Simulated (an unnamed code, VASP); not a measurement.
Two plane-wave programs on MgS

```
Mg S
1.0
     0.00000    2.53954    2.57885
     2.53954    0.00000    2.57885
     2.53954    2.53954    0.00000
Mg S
1 1
Direct
  0.00000 0.00000 0.00000
  0.50000 0.50000 0.50000
```

Change from the starting cell: strained cell.

Alike in both runs: functional LDA; k mesh 6 × 6 × 6; occupations gaussian, width 0.02 eV; no spin polarisation.

The unnamed code relaxed the structure, and its values are those at the end. VASP's run is a single point on that final structure, the one shown.

```csv
,VASP,unnamed code
version,VASP 6.6.1,unnamed code
potentials or method,"VASP PAW LDA potentials, release 64 (Mg, S)","scalar-relativistic, plane waves, PAW"
plane-wave cutoff (eV),600,420
valence electrons in the cell,8,16
```

The unnamed code gave:

| Item | Value |
| --- | --- |
| gap on the k mesh at the Fermi level (eV) | 2.60 |
| least direct gap on the mesh (eV) | 3.90 |
| pressure (GPa) | 1.3 |

Which values does VASP return?

gap on the k mesh at the Fermi level (eV): 2.60; least direct gap on the mesh (eV): 3.91; pressure (GPa): 0.7.

The unnamed code warns that its potentials were made for another functional, while VASP's fit it. LDA's correlation is that of Perdew and Zunger in VASP and of Perdew and Wang (1992) in the unnamed code. VASP's potentials hold 8 valence electrons a cell and the unnamed code's 16, so a difference there can come from the potentials and not from the codes. The unnamed code's warnings: stress scf threshold loose.

Time and hardware:

- unnamed code: 0.4 s of wall time on 4 threads of an Intel Xeon Platinum 8488C (Sapphire Rapids), started by `dft run input.yaml --threads 4 --pin off --max-ram 10240MiB --backend cpu --events-out ev --progress --plain --runs-dir out`.

Each time is that of a single run on a host shared with other jobs, which can slow it. The unnamed code's time covers its whole relaxation. The unnamed code was a development build. These times show the scale of the cost.
